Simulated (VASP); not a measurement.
**Te2Mo: single point with PBEsol+D3(BJ)**

Te2Mo, a sheet with vacuum:

```
Te Mo
1.0
     3.44398    0.00000    0.00000
    -1.72199    2.98257    0.00000
     0.00000    0.00000   31.04000
Te Mo
2 1
Direct
  0.66667 0.33333 0.22533
  0.66667 0.33333 0.34233
  0.33333 0.66667 0.28383
```

```yaml
Program: VASP 6.6.1
Task: single point
Functional: PBEsol
Dispersion: D3(BJ)
Potentials_or_basis: VASP PAW PBE potentials, release 64 (Te, Mo_sv)
Cutoff: 400 eV
k_mesh: 12 × 12 × 1
Occupations: gaussian, width 0.03 eV
Spin: no spin polarisation
```

```json
{"Largest force": "0.032 eV/Å", "Band gap on the k mesh": "1.27 eV (least direct gap 1.32 eV)", "Dispersion energy per atom": "-0.360 eV"}
```

Forces on the atoms (eV/Å):
```
Te   0.000  0.000 -0.032
Te   0.000  0.000  0.032
Mo   0.000  0.000  0.000
```

Levels at points of the mesh, in eV from the valence-band top:
```
           k point  band 10  band 11  band 12  band 13  band 14  band 15  band 16  band 17
(0.00, 0.00, 0.00)    -1.58    -0.76    -0.76    -0.70     3.45     3.45     3.75     3.75
(0.50, 0.00, 0.00)    -2.29    -1.79    -0.82    -0.08     1.65     1.89     3.41     3.91
```

Run time: 2.7 min on 1 thread of Intel(R) Xeon(R) Processor (Emerald Rapids), on a shared host, peak memory 0.38 GiB.

Caveat: the PAW data sets were made with another functional, which shifts forces and pressure a little; spin-orbit coupling is left out, which moves the levels of the heavy elements.
